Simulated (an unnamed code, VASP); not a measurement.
**Two plane-wave programs on Hf2AlN3**

File INCAR:

```
SYSTEM = Hf2AlN3
PREC     = Accurate       ! precision mode
ENCUT    = 600            ! plane-wave cutoff, eV
EDIFF    = 1E-6           ! SCF threshold, eV
ISMEAR   = 0              ! smearing method
SIGMA    = 0.1            ! smearing width, eV
LREAL    = .FALSE.        ! projectors in reciprocal space
LASPH    = .TRUE.         ! aspherical terms in the spheres
NELM     = 60             ! most SCF steps
ALGO     = Normal         ! electronic algorithm
ISIF     = 3              ! what is computed and relaxed
LWAVE    = .FALSE.        ! write WAVECAR
LCHARG   = .FALSE.        ! write CHGCAR
GGA      = PE             ! functional
IBRION   = 2              ! ionic algorithm
NSW      = 90             ! ionic steps
EDIFFG   = -0.04          ! ionic threshold
```

The input KPOINTS:

```
Automatic mesh
0
G
  6 6 2
  0 0 0
```

File POSCAR:

```
Hf2AlN3
1.0
    3.4319845900      0.0000000000      0.0000000000
   -1.7159923000      2.9721858400      0.0000000000
    0.0000000000      0.0000000000      8.4066110500
Hf Al N
2 1 3
Direct
    0.0000000000      0.0000000000      0.0000000000
    0.3333333300      0.6666666700      0.3333333300
    0.6666666700      0.3333333300      0.6666666700
    0.0000000000      0.0000000000      0.7500000000
    0.6666666700      0.3333333300      0.4166666700
    0.3333333300      0.6666666700      0.0833333300
```

Input for the unnamed code:

```yaml
crystal:
  lattice:
    - [3.43198459, 0.0, 0.0]
    - [-1.7159923, 2.97218584, 0.0]
    - [0.0, 0.0, 8.40661105]
  atoms:
    - { symbol: Hf, position: [0.0, 0.0, 0.0] }
    - { symbol: Hf, position: [0.33333333, 0.66666667, 0.33333333] }
    - { symbol: Al, position: [0.66666667, 0.33333333, 0.66666667] }
    - { symbol: "N", position: [0.0, 0.0, 0.75] }
    - { symbol: "N", position: [0.66666667, 0.33333333, 0.41666667] }
    - { symbol: "N", position: [0.33333333, 0.66666667, 0.08333333] }
basis:
  ecutwfc: 420
kpoints:
  mp_grid: { grid: [6, 6, 2] }
hamiltonian:
  xc: pbe
scf:
  occupations: { method: gaussian, width: 0.1 }
  lower_state_search: "off"
output:
  forces: true
  stress: true
  eigenvalues: true
relax:
  adjacent_minimum: "off"
  f_tol: 0.04
  max_steps: 70
  cell: { stress_tol: 0.4 }
```

Alike in both runs: task relaxation of cell and atoms; functional PBE; k mesh 6 × 6 × 2; occupations gaussian, width 0.1 eV; no spin polarisation.

|  | VASP | unnamed code |
| --- | --- | --- |
| version | VASP 6.6.1 | unnamed code |
| potentials or method | VASP PAW PBE potentials, release 64 (Hf_pv, Al, N) | scalar-relativistic, plane waves, PAW |
| plane-wave cutoff (eV) | 600 | 420 |
| valence electrons in the cell | 38 | 70 |

```tsv
	VASP	unnamed code	unnamed code less VASP
gap on the k mesh at the Fermi level, each at its own relaxed structure (eV)	none	none	-
relaxed volume (Å³/atom)	13.48	13.56	+0.083
relaxed length of the cell vector where the two differ most in proportion (Å)	3.355	3.363	+0.0074
```

A gap of «none» marks a metal or a gap that the smearing closes. VASP's potentials hold 38 valence electrons a cell and the unnamed code's 70, so a difference there can come from the potentials and not from the codes.

The k mesh is coarse, so the values compare programs but aren't converged. Neither program's run includes spin-orbit coupling.

Time and hardware:

|  | unnamed code | VASP |
| --- | --- | --- |
| wall time | 54 s | not given |
| run on | 1 thread | 1 core |
| processor | AMD EPYC (Zen 3) | Intel Xeon 6975P-C (Granite Rapids) |
| launch command | `dft run input.yaml --threads 1 --pin off --max-ram 2560MiB --backend cpu --events-out ev --progress --plain --runs-dir out` | `mpirun -np 1 vasp_std > vasp.out` |

Each run was timed once on a host shared with other jobs, which can slow it. The unnamed code's time covers its whole relaxation, of 6 steps. The unnamed code was a development build. These times show the scale of the cost.
